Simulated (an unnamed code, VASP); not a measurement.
**Two plane-wave programs on TiCo3**

```xyz
4
Lattice="3.5710 0.0000 0.0000 0.0000 3.5710 0.0000 0.0000 0.0000 3.5710" Properties=species:S:1:pos:R:3 pbc="T T T"
Ti    0.0000    0.0000    0.0000
Co    0.0000    1.7855    1.7855
Co    1.7855    0.0000    1.7855
Co    1.7855    1.7855    0.0000
```

Alike in both runs: task single point; functional PBEsol; k mesh 12 × 12 × 12; occupations gaussian, width 0.1 eV; collinear spin.

|  | VASP | unnamed code |
| --- | --- | --- |
| version | VASP 6.6.1 | unnamed code |
| potentials or method | VASP PAW PBE potentials, release 64 (Ti_sv, Co) | scalar-relativistic, plane waves, PAW |
| plane-wave cutoff (eV) | 600 | 420 |
| valence electrons in the cell | 39 | 63 |

VASP gave:

| Item | Value |
| --- | --- |
| gap on the k mesh at the Fermi level (eV) | none |
| pressure (GPa) | -8.0 |
| net moment per atom (μB) | 0.28 |
| size of the moment on the site where the two differ most (μB) | 0.44 |

Which values does the unnamed code return?

gap on the k mesh at the Fermi level (eV): none; pressure (GPa): -7.6; net moment per atom (μB): 0.25; size of the moment on the site where the two differ most (μB): 0.40.

VASP's potentials were made for PBE, not for PBEsol. Site moments also hang on the region over which each program counts them. A gap of «none» marks a metal or a gap that the smearing closes. VASP's potentials hold 39 valence electrons a cell and the unnamed code's 63, so a difference there can come from the potentials and not from the codes.

How long it took:

- unnamed code: 42 s of wall time on 1 thread of an Arm Neoverse V1, started by `dft run input.yaml --threads 1 --pin off --max-ram 2560MiB --backend cpu --events-out ev --progress --plain --runs-dir out`.

Each run was timed once on a host shared with other jobs, which can slow it. A run may also have computed things that aren't shown. The unnamed code was a development build. These times show the scale of the cost.
